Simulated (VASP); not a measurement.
# Ge in VASP: single point with PBEsol+D3(BJ)

Aim: the single point of Ge with PBEsol+D3(BJ).

Everything below comes from runs of VASP 6.6.1. Logs are shortened: lines on timing, memory, paths and dates and some standing lists are left out, and cuts for length are marked.

### 1 The cell of the first run

The cell holds a sheet with vacuum, 2 atoms: a = 3.974 Å, b = 3.974 Å, c = 25.160 Å, α = 90.00°, β = 90.00°, γ = 120.00°.

### 2 Single point, PBEsol+D3(BJ)

INCAR reads:

```
SYSTEM = Ge
PREC = Accurate
ENCUT = 410
EDIFF = 1E-6
ISMEAR = 0
SIGMA = 0.03
LREAL = .FALSE.
LASPH = .TRUE.
NELM = 120
ALGO = Normal
ISIF = 2
LWAVE = .FALSE.
LCHARG = .FALSE.
LDIPOL = .TRUE.
IDIPOL = 3
DIPOL = 0.5 0.5 0.292
GGA = PS
IVDW = 12
NBANDS = 21
GGA_COMPAT = .FALSE.
NELMDL = -8
```

KPOINTS reads:

```
regular mesh
0
G
  12 12 1
  0 0 0
```

POSCAR reads:

```
Ge
1.0
    3.9740209154      0.0000000000      0.0000000000
   -1.9870104577      3.4416030679      0.0000000000
    0.0000000000      0.0000000000     25.1599999975
Ge
2
Direct
    0.3333333333      0.6666666667      0.2785600966
    0.6666666667      0.3333333333      0.3049057222
```

Potentials or basis: VASP PAW PBE potentials, release 64 (Ge_d).

On the command line:

```bash
> cat potpaw_PBE.64/Ge_d/POTCAR > POTCAR
> mpirun -np 1 vasp_std > vasp.out
```

OUTCAR:

```text
SYSTEM = Ge
   PREC = Accurate
   ENCUT = 410
   EDIFF = 1E-6
   ISMEAR = 0
   LREAL = .FALSE.
   LASPH = .TRUE.
   NELM = 120
   ISIF = 2
   GGA = PS
   IVDW = 12
   NELMDL = -8
 IVDW          = 12

 ion  position               nearest neighbor table
   1  0.333  0.667  0.279-   2 2.39   2 2.39   2 2.39
   2  0.667  0.333  0.305-   1 2.39   1 2.39   1 2.39

  LATTYP: Found a hexagonal cell.
 ALAT       =     3.9740209154
 C/A-ratio  =     6.3311191695

  Lattice vectors:

 A1 = (   3.9740209154,   0.0000000000,   0.0000000000)
 A2 = (  -1.9870104577,   3.4416030679,   0.0000000000)
 A3 = (   0.0000000000,   0.0000000000,  25.1599999975)

Analysis of symmetry for initial positions (statically):
=====================================================================
 Subroutine PRICEL returns:
 Original cell was already a primitive cell.

 Routine SETGRP: Setting up the symmetry group for a
 hexagonal supercell.

 Subroutine GETGRP returns: Found 12 space group operations
 (whereof  6 operations were pure point group operations)
 out of a pool of 24 trial point group operations.

The static configuration has the point symmetry C_3v.
 The point group associated with its full space group is D_3d.

Analysis of symmetry for dynamics (positions and initial velocities):
=====================================================================
 Subroutine PRICEL returns:
 Original cell was already a primitive cell.

 Routine SETGRP: Setting up the symmetry group for a
 hexagonal supercell.

 Subroutine GETGRP returns: Found 12 space group operations
 (whereof  6 operations were pure point group operations)
 out of a pool of 24 trial point group operations.

The dynamic configuration has the point symmetry C_3v.
 The point group associated with its full space group is D_3d.

 Subroutine INISYM returns: Found 12 space group operations
 (whereof  6 operations are pure point group operations),
 and found     1 'primitive' translations

----------------------------------------------------------------------------------------

                                     Primitive cell

  volume of cell :     344.1134

  direct lattice vectors                    reciprocal lattice vectors
     3.974020915  0.000000000  0.000000000     0.251634307  0.145281135  0.000000000
    -1.987010458  3.441603068  0.000000000     0.000000000  0.290562270  0.000000000
     0.000000000  0.000000000 25.159999998     0.000000000  0.000000000  0.039745628

  length of vectors
     3.974020915  3.974020915 25.159999998     0.290562270  0.290562270  0.039745628

  position of ions in fractional coordinates (direct lattice)
     0.333333333  0.666666667  0.278560097
     0.666666667  0.333333333  0.304905722

  ion indices of the primitive-cell ions
   primitive index   ion index
                 1           1
                 2           2

----------------------------------------------------------------------------------------

 KPOINTS: regular mesh

Automatic generation of k-mesh.
 Grid dimensions read from file:
 generate k-points for:   12   12    1

 Generating k-lattice:

  Cartesian coordinates                     Fractional coordinates (reciprocal lattice)
     0.020969526  0.012106761  0.000000000     0.083333333 -0.000000000  0.000000000
     0.000000000  0.024213523  0.000000000     0.000000000  0.083333333  0.000000000
     0.000000000  0.000000000  0.039745628     0.000000000  0.000000000  1.000000000

  Length of vectors
     0.024213523  0.024213523  0.039745628

  Shift w.r.t. Gamma in fractional coordinates (k-lattice)
     0.000000000  0.000000000  0.000000000

 Subroutine IBZKPT returns following result:
 ===========================================

 Found     19 irreducible k-points:

 Following reciprocal coordinates:
            Coordinates               Weight
  0.000000  0.000000  0.000000      1.000000
  0.083333  0.000000  0.000000      6.000000
  0.166667  0.000000  0.000000      6.000000
  0.250000  0.000000  0.000000      6.000000
  0.333333  0.000000  0.000000      6.000000
  0.416667  0.000000  0.000000      6.000000
[... 11 lines left out ...]
  0.333333  0.250000  0.000000     12.000000
  0.333333  0.333333  0.000000      2.000000
   k-points           NKPTS =     19   k-points in BZ     NKDIM =     19   number of bands    NBANDS=     21
   number of dos      NEDOS =    301   number of ions     NIONS =      2
   total plane-waves  NPLWV = 131712
   dimension x,y,z NGX =    28 NGY =   28 NGZ =  168
   dimension x,y,z NGXF=    56 NGYF=   56 NGZF=  336
   ions per type =               2
   NGX,Y,Z   is equivalent  to a cutoff of  11.71, 11.71, 11.10 a.u.
   NGXF,Y,Z  is equivalent  to a cutoff of  23.43, 23.43, 22.20 a.u.
 SYSTEM =  Ge
   PREC   = accura    normal or accurate (medium, high low for compatibility)
   ISTART =      0    job   : 0-new  1-cont  2-samecut
   ICHARG =      2    charge: 1-file 2-atom 10-const
   ISPIN  =      1    spin polarized calculation?
   LNONCOLLINEAR =      F non collinear calculations
   LSORBIT =      F    spin-orbit coupling
   LASPH  =      T    aspherical Exc in radial PAW
   ENCUT  =  410.0 eV  30.13 Ry    5.49 a.u.   6.56  6.56 41.54*2*pi/ulx,y,z
   NELM   =    120;   NELMIN=  2; NELMDL= -8     # of ELM steps
   EDIFF  = 0.1E-05   stopping-criterion for ELM
   LREAL  =      F    real-space projection
   EDIFFG = 0.1E-04   stopping-criterion for IOM
   NSW    =      0    number of steps for IOM
   IBRION =     -1    ionic relax: 0-MD 1-quasi-New 2-CG
   NFREE  =      0    steps in history (QN), initial steepest desc. (CG)
   ISIF   =      2    stress and relaxation
   ISYM   =      2    0-nonsym 1-usesym 2-fastsym
   POTIM  = 0.5000    time-step for ionic-motion
   TEBEG  =    0.0;   TEEND  =   0.0 temperature during run
   PSTRESS=    0.0 pullay stress
   NELECT =      28.0000    total number of electrons
   NUPDOWN=      -1.0000    fix difference up-down
   EMIN   =  10.00;   EMAX   =-10.00  energy-range for DOS
   EFERMI =   0.00;   METHOD = LEGACY
   ISMEAR =     0;   SIGMA  =   0.03  broadening in eV -4-tet -1-fermi 0-gaus
   EFERMI_NEDOS =   21; number of points for ismear=-14 and -15
   IALGO  =     38    algorithm
   IMIX   =      4    mixing-type and parameters
     AMIX     =   0.40;   BMIX     =  1.00
     AMIX_MAG =   1.60;   BMIX_MAG =  1.00
  volume/ion in A,a.u.               =     172.06      1161.10
  Fermi-wavevector in a.u.,A,eV,Ry     =   0.709404  1.340579  6.847187  0.503254
  Thomas-Fermi vector in A             =   1.795977
   LORBIT       =      0    0 simple, 1 ext, 2 COOP (PROOUT), +10 PAW based schemes
   GGA     = PS    functional components
   LHFCALC =     F    Hartree Fock is set to
   AEXX    =    0.0000 exact exchange contribution
   IVDW    =    12    specifies the selected vdW correction
   LEPSILON=     F    determine dielectric tensor
   LRPA    =     F    only Hartree local field effects (RPA)
 non-spin polarized calculation
 Gauss-broadening in eV      SIGMA  =   0.03
  energy-cutoff  :      410.00
  volume of cell :      344.11
 maximum number of plane-waves:      6563
 NGX is ok and might be reduce to    28

 dipolmoment           0.000000      0.000000     -0.000002 electrons x Angstroem

 number of electron      27.9999950 magnetization

 dipolmoment           0.000000      0.000000      0.000000 electrons x Angstroem

 Free energy of the ion-electron system (eV)
  ---------------------------------------------------
  ext. energy  EPLUGINS =         0.00000000
  ---------------------------------------------------
  free energy    TOTEN  =        -8.73783920 eV

  energy without entropy =       -8.73736904  energy(sigma->0) =       -8.73760412

 E-fermi :  -3.3350     XC(G=0):  -1.8520

 val. band max:       -3.3350498767   @ k =   0.3333   0.3333   0.0000
 cond. band min:      -3.3350490833   @ k =   0.3333   0.3333   0.0000
 fundamental gap:      0.0000007934
 Fermi energy:        -3.3350494801

 k-point     1 :       0.0000    0.0000    0.0000
  band No.  band energies     occupation
      1     -27.8103      2.00000
      2     -27.8103      2.00000
      3     -27.7537      2.00000
      4     -27.7537      2.00000
      5     -27.7471      2.00000
      6     -27.6646      2.00000
[... 13 lines left out ...]
     20       1.1916      0.00000
     21       1.7139      0.00000

 k-point     2 :       0.0833    0.0000    0.0000
  band No.  band energies     occupation
      1     -27.8148      2.00000
      2     -27.8140      2.00000
      3     -27.7605      2.00000
      4     -27.7487      2.00000
      5     -27.7371      2.00000
      6     -27.6602      2.00000
[... 13 lines left out ...]
     20       1.2747      0.00000
     21       1.7546      0.00000

 k-point     3 :       0.1667    0.0000    0.0000
  band No.  band energies     occupation
      1     -27.8234      2.00000
      2     -27.8215      2.00000
      3     -27.7698      2.00000
      4     -27.7379      2.00000
      5     -27.7234      2.00000
      6     -27.6481      2.00000
[... 13 lines left out ...]
     20       1.7124      0.00000
     21       1.9017      0.00000
[... 337 lines left out ...]
 k-point    18 :       0.3333    0.2500    0.0000
  band No.  band energies     occupation
      1     -27.8624      2.00000
      2     -27.8162      2.00000
      3     -27.8094      2.00000
      4     -27.7081      2.00000
      5     -27.6571      2.00000
      6     -27.6337      2.00000
[... 13 lines left out ...]
     20       3.9499      0.00000
     21       4.3066      0.00000

 k-point    19 :       0.3333    0.3333    0.0000
  band No.  band energies     occupation
      1     -27.8657      2.00000
      2     -27.8128      2.00000
      3     -27.8128      2.00000
      4     -27.7054      2.00000
      5     -27.6383      2.00000
      6     -27.6383      2.00000
[... 13 lines left out ...]
     20       3.6691      0.00000
     21       3.8314      0.00000

------------------------ aborting loop because EDIFF is reached ----------------------------------------

 vacuum level on the upper side and lower side of the slab       (xc-potential included)        -0.006        -0.006

 Edisp (eV)   -0.24752

 E8    (eV) :    -0.1716

  FORCE on cell =-STRESS in cart. coord.  units (eV):
  Direction    XX          YY          ZZ          XY          YZ          ZX
  --------------------------------------------------------------------------------------
  -------------------------------------------------------------------------------------
  Total      -0.13686    -0.13686    -0.12043     0.00000     0.00000     0.00000
  in kB      -0.63722    -0.63722    -0.56074     0.00000     0.00000     0.00000
  external pressure =       -0.61 kB  Pullay stress =        0.00 kB

 VOLUME and BASIS-vectors are now :
 -----------------------------------------------------------------------------
  energy-cutoff  :      410.00
  volume of cell :      344.11
      direct lattice vectors                 reciprocal lattice vectors
     3.974020915  0.000000000  0.000000000     0.251634307  0.145281135  0.000000000
    -1.987010458  3.441603068  0.000000000     0.000000000  0.290562270  0.000000000
     0.000000000  0.000000000 25.159999998     0.000000000  0.000000000  0.039745628

 POSITION                                       TOTAL-FORCE (eV/Angst)
 -----------------------------------------------------------------------------------
     -0.00000      2.29440      7.00857        -0.000000      0.000000      0.010024
      1.98701      1.14720      7.67143         0.000000     -0.000000     -0.010024
 -----------------------------------------------------------------------------------
    total drift:                                0.000000      0.000000     -0.000059

  FREE ENERGIE OF THE ION-ELECTRON SYSTEM (eV)
  ---------------------------------------------------
  free  energy   TOTEN  =        -8.9853631180 eV

  energy  without entropy=       -8.9848929600  energy(sigma->0) =       -8.98512804

 vacuum level on the upper side and lower side of the slab         1.191         1.191
```

Run time: 3.8 min. Hardware: 1 thread of Intel Xeon 8481C, shared host; peak memory 0.37 GiB.

Results:

```
Free energy                : -8.9854 eV
Largest force              : 0.010 eV/Å
Band gap on the k mesh     : zero (filled and empty bands touch)
Dispersion energy per atom : -0.124 eV
```

Forces on the atoms (eV/Å):
```
Ge   0.000  0.000  0.010
Ge   0.000  0.000 -0.010
```

Caveat: the PAW data sets were made with another functional, which shifts forces and pressure a little.
